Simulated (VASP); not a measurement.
# SmInO (P4/mmm) in VASP: relaxation of cell and atoms with PBE

Aim: the relaxation of cell and atoms of SmInO with PBE.

All numbers are computed with VASP 6.6.1; they aren't measurements. Logs are shortened: lines on timing, memory, paths and dates and some standing lists are left out, and cuts for length are marked.

**1. The cell of the first run**

Symmetry: P4/mmm, No. 123, tetragonal system. The conventional cell has a = 3.323 Å, b = 3.323 Å, c = 6.083 Å, α = 90.00°, β = 90.00°, γ = 90.00°. Sm (site symmetry 4/mmm) has 4 O at 2.35 Å within 3.1 Å. Within 4.0 Å of In (site symmetry 4/mmm) lie 2 O at 3.04 Å and 4 In at 3.32 Å and 8 Sm at 3.84 Å. Within 3.1 Å of O (site symmetry 4/mmm) lie 4 Sm at 2.35 Å and 2 In at 3.04 Å.

The cell was generated, and may not be a known phase.

**2. Relaxation of cell and atoms, PBE**

File INCAR:

```
SYSTEM = SmInO
ALGO     = Normal         ! electronic algorithm
EDIFF    = 1E-7           ! SCF threshold, eV
EDIFFG   = -0.01          ! ionic threshold
ENCUT    = 600            ! plane-wave cutoff, eV
GGA      = PE             ! functional
GGA_COMPAT= .False.      
IBRION   = 2              ! ionic algorithm
ISIF     = 3              ! what is computed and relaxed
ISMEAR   = 0              ! smearing method
LASPH    = .True.         ! aspherical terms in the spheres
LCHARG   = .False.        ! write CHGCAR
LMAXMIX  = 6              ! l up to which the mixer works
LREAL    = .False.        ! projectors in reciprocal space
LWAVE    = .False.        ! write WAVECAR
NELM     = 200            ! most SCF steps
NELMIN   = 4            
NSW      = 100            ! ionic steps
PREC     = Accurate       ! precision mode
SIGMA    = 0.1            ! smearing width, eV
```

File KPOINTS:

```
k-points
0
Gamma
  14 14 8
  0 0 0
```

File POSCAR:

```
SmInO
1.0
    3.3231544812      0.0000000000      0.0000000000
    0.0000000000      3.3231544812      0.0000000000
    0.0000000000      0.0000000000      6.0831697876
Sm In O
1 1 1
Direct
    0.0000000000      0.0000000000      0.0000000000
    0.5000000000      0.5000000000      0.5000000000
    0.5000000000      0.5000000000      0.0000000000
```

Potentials or basis: VASP PAW PBE potentials, release 64 (Sm_3, In_d, O), 4f in core.

Started as:

```bash
$ cat potpaw_PBE.64/Sm_3/POTCAR potpaw_PBE.64/In_d/POTCAR potpaw_PBE.64/O/POTCAR > POTCAR
$ mpirun -np 1 vasp_std > vasp.out
```

OUTCAR:

```text
SYSTEM = SmInO
   EDIFF = 1E-7
   EDIFFG = -0.01
   ENCUT = 600
   GGA = PE
   IBRION = 2
   ISIF = 3
   ISMEAR = 0
   LASPH = .True.
   LREAL = .False.
   NELM = 200
   NELMIN = 4
   NSW = 100
   PREC = Accurate

 ion  position               nearest neighbor table
   1  0.000  0.000  0.000-   3 2.35   3 2.35   3 2.35   3 2.35   2 3.84   2 3.84   2 3.84   2 3.84
                             2 3.84   2 3.84   2 3.84   2 3.84
   2  0.500  0.500  0.500-   1 3.84   1 3.84   1 3.84   1 3.84   1 3.84   1 3.84   1 3.84   1 3.84

   3  0.500  0.500  0.000-   1 2.35   1 2.35   1 2.35   1 2.35

  LATTYP: Found a simple tetragonal cell.
 ALAT       =     3.3231544812
 C/A-ratio  =     1.8305407774

  Lattice vectors:

 A1 = (   3.3231544812,   0.0000000000,   0.0000000000)
 A2 = (   0.0000000000,   3.3231544812,   0.0000000000)
 A3 = (   0.0000000000,   0.0000000000,   6.0831697876)

Analysis of symmetry for initial positions (statically):
=====================================================================
 Subroutine PRICEL returns:
 Original cell was already a primitive cell.

 Routine SETGRP: Setting up the symmetry group for a
 simple tetragonal supercell.

 Subroutine GETGRP returns: Found 16 space group operations
 (whereof 16 operations were pure point group operations)
 out of a pool of 16 trial point group operations.

The static configuration has the point symmetry D_4h.

Analysis of symmetry for dynamics (positions and initial velocities):
=====================================================================
 Subroutine PRICEL returns:
 Original cell was already a primitive cell.

 Routine SETGRP: Setting up the symmetry group for a
 simple tetragonal supercell.

 Subroutine GETGRP returns: Found 16 space group operations
 (whereof 16 operations were pure point group operations)
 out of a pool of 16 trial point group operations.

The dynamic configuration has the point symmetry D_4h.

 Subroutine INISYM returns: Found 16 space group operations
 (whereof 16 operations are pure point group operations),
 and found     1 'primitive' translations

----------------------------------------------------------------------------------------

                                     Primitive cell

  volume of cell :      67.1786

  direct lattice vectors                    reciprocal lattice vectors
     3.323154481  0.000000000  0.000000000     0.300918903  0.000000000  0.000000000
     0.000000000  3.323154481  0.000000000     0.000000000  0.300918903  0.000000000
     0.000000000  0.000000000  6.083169788     0.000000000  0.000000000  0.164387981
[... 92 lines left out ...]
   ISIF   =      3    stress and relaxation
   ISYM   =      2    0-nonsym 1-usesym 2-fastsym
   POTIM  = 0.5000    time-step for ionic-motion
   TEBEG  =    0.0;   TEEND  =   0.0 temperature during run
   PSTRESS=    0.0 pullay stress
   NELECT =      30.0000    total number of electrons
   NUPDOWN=      -1.0000    fix difference up-down
   EMIN   =  10.00;   EMAX   =-10.00  energy-range for DOS
   EFERMI =   0.00;   METHOD = LEGACY
   ISMEAR =     0;   SIGMA  =   0.10  broadening in eV -4-tet -1-fermi 0-gaus
   EFERMI_NEDOS =   21; number of points for ismear=-14 and -15
   IALGO  =     38    algorithm
   IMIX   =      4    mixing-type and parameters
     AMIX     =   0.40;   BMIX     =  1.00
     AMIX_MAG =   1.60;   BMIX_MAG =  1.00
  volume/ion in A,a.u.               =      22.39       151.11
  Fermi-wavevector in a.u.,A,eV,Ry     =   1.251329  2.364669 21.304340  1.565825
  Thomas-Fermi vector in A             =   2.385282
   LORBIT       =      0    0 simple, 1 ext, 2 COOP (PROOUT), +10 PAW based schemes
   GGA     = PE    functional components
   LHFCALC =     F    Hartree Fock is set to
   AEXX    =    0.0000 exact exchange contribution
   IVDW    =     0    specifies the selected vdW correction
   LEPSILON=     F    determine dielectric tensor
   LRPA    =     F    only Hartree local field effects (RPA)
 conjugate gradient relaxation of ions
 non-spin polarized calculation
 Gauss-broadening in eV      SIGMA  =   0.10
  energy-cutoff  :      600.00
  volume of cell :       67.18
 maximum number of plane-waves:      2264
 NGX is ok and might be reduce to    28

--------------------------------------- Ionic step        1  -------------------------------------------

 number of electron      30.0000005 magnetization

 Free energy of the ion-electron system (eV)
  ---------------------------------------------------
  ext. energy  EPLUGINS =         0.00000000
  ---------------------------------------------------
  free energy    TOTEN  =       -17.27592371 eV

  energy without entropy =      -17.27103810  energy(sigma->0) =      -17.27348090

------------------------ aborting loop because EDIFF is reached ----------------------------------------

  FORCE on cell =-STRESS in cart. coord.  units (eV):
  Direction    XX          YY          ZZ          XY          YZ          ZX
  --------------------------------------------------------------------------------------
  -------------------------------------------------------------------------------------
  Total        0.5343109      0.5343109     -0.3236330      0.0000000      0.0000000      0.0000000
  in kB       12.7430576     12.7430576     -7.7184911      0.0000000      0.0000000      0.0000000
  external PRESSURE =       5.9225414 kB  Pullay stress =       0.0000000 kB
[... 61 lines left out ...]
--------------------------------------- Ionic step        3  -------------------------------------------

 number of electron      30.0000002 magnetization

 E-fermi :   5.1727     XC(G=0):  -9.9828

 val. band max:        5.1719688412   @ k =   0.3571   0.2857   0.0000
 cond. band min:       5.1837928069   @ k =   0.3571   0.3571   0.1250
 fundamental gap:      0.0118239657
 Fermi energy:         5.1727094003

 k-point     1 :       0.0000    0.0000    0.0000
  band No.  band energies     occupation
      1     -36.5450      2.00000
      2     -16.1237      2.00000
      3     -15.5439      2.00000
      4     -15.5439      2.00000
      5     -14.0039      2.00000
      6      -9.5168      2.00000
[... 703 lines left out ...]
--------------------------------------- Ionic step        8  -------------------------------------------

 number of electron      30.0000008 magnetization

 Free energy of the ion-electron system (eV)
  ---------------------------------------------------
  ext. energy  EPLUGINS =         0.00000000
  ---------------------------------------------------
  free energy    TOTEN  =       -17.28602914 eV

  energy without entropy =      -17.28186237  energy(sigma->0) =      -17.28394575

 E-fermi :   5.4127     XC(G=0): -10.1115

 val. band max:        5.4057347942   @ k =   0.2857   0.0000   0.1250
 cond. band min:       5.4446042625   @ k =   0.3571   0.2143   0.5000
 fundamental gap:      0.0388694683
 Fermi energy:         5.4127443979

 k-point     1 :       0.0000    0.0000    0.0000
  band No.  band energies     occupation
      1     -36.3189      2.00000
      2     -15.8982      2.00000
      3     -15.3276      2.00000
      4     -15.3276      2.00000
      5     -13.8274      2.00000
      6      -9.3088      2.00000
[... 549 lines left out ...]
  FREE ENERGIE OF THE ION-ELECTRON SYSTEM (eV)
  ---------------------------------------------------
  free  energy   TOTEN  =       -17.2860291410 eV

  energy  without entropy=      -17.2818623672  energy(sigma->0) =      -17.28394575

 reached required accuracy - stopping structural energy minimisation
```

OSZICAR:

```text
N       E                     dE             d eps       ncg     rms          rms(c)
DAV:   1     0.292992141551E+03    0.29299E+03   -0.15757E+04  6843   0.196E+03
DAV:   2     0.122578049114E+02   -0.28073E+03   -0.27088E+03  7068   0.445E+02
DAV:   3    -0.189175579556E+02   -0.31175E+02   -0.30454E+02  8854   0.144E+02
DAV:   4    -0.200358810136E+02   -0.11183E+01   -0.11103E+01  8093   0.263E+01
[... 77 lines left out ...]
DAV:   4    -0.172860335326E+02    0.14185E-04   -0.26171E-05  9226   0.471E-02    0.118E-02
DAV:   5    -0.172860297950E+02    0.37376E-05   -0.36849E-06  9452   0.209E-02    0.347E-03
DAV:   6    -0.172860293468E+02    0.44816E-06   -0.68047E-07  9212   0.765E-03    0.203E-03
DAV:   7    -0.172860291930E+02    0.15379E-06   -0.25513E-07  5492   0.356E-03    0.743E-04
DAV:   8    -0.172860291410E+02    0.52066E-07   -0.77654E-08  3802   0.217E-03
   8 F= -.17286029E+02 E0= -.17283946E+02  d E =-.354100E-04
```

It took 17 min on 1 thread of AMD EPYC 7R13 (Zen 3), shared host; peak memory 0.42 GiB.

Results:

```yaml
Free_energy: -17.2860 eV
Relaxed_volume: 22.02 Å³/atom
Relaxed_cell: a = 3.348 Å, b = 3.348 Å, c = 5.894 Å, α = 90.00°, β = 90.00°, γ = 90.00°
Space_group_after_relaxing_to_0.1_Å: P4/mmm (No. 123)
Energy_gained_by_relaxing: 3.4 meV/atom
Ionic_steps: 8
Pressure_after_relaxing: 0.0 GPa
Band_gap_on_the_k_mesh: zero (bands 15 and 16 overlap by 2.39 eV)
```

Step by step:
| step | energy change (eV) | largest force (eV/Å) | pressure (GPa) | volume (Å³) |
| --- | --- | --- | --- | --- |
| 1 | 0.0000 | 0.0000 | 0.59 | 67.18 |
| 2 | -0.0032 | 0.0000 | -0.97 | 67.98 |
| 3 | -0.0038 | 0.0000 | -0.53 | 67.75 |
| 4 | -0.0066 | 0.0000 | -0.43 | 67.29 |
| 5 | -0.0100 | 0.0000 | -0.08 | 66.03 |
| 6 | -0.0101 | 0.0000 | -0.11 | 66.13 |
| 7 | -0.0100 | 0.0000 | 0.17 | 65.96 |
| 8 | -0.0101 | 0.0000 | 0.00 | 66.07 |

Final structure:
```
Sm In O
1.0
     3.34787    0.00000    0.00000
     0.00000    3.34787    0.00000
     0.00000    0.00000    5.89435
Sm In O
1 1 1
Direct
  0.00000 0.00000 0.00000
  0.50000 0.50000 0.50000
  0.50000 0.50000 0.00000
```

Caveat: spin-orbit coupling is left out, which moves the levels of the heavy elements; the 4f electrons are frozen in the core, so they carry no moment and show no levels; the run has no spin polarisation. Spin polarisation is off, so any magnetic state and its effect on volume and gap are missing.

The gap in the log of VASP goes by the Fermi energy; the results here count the filled bands.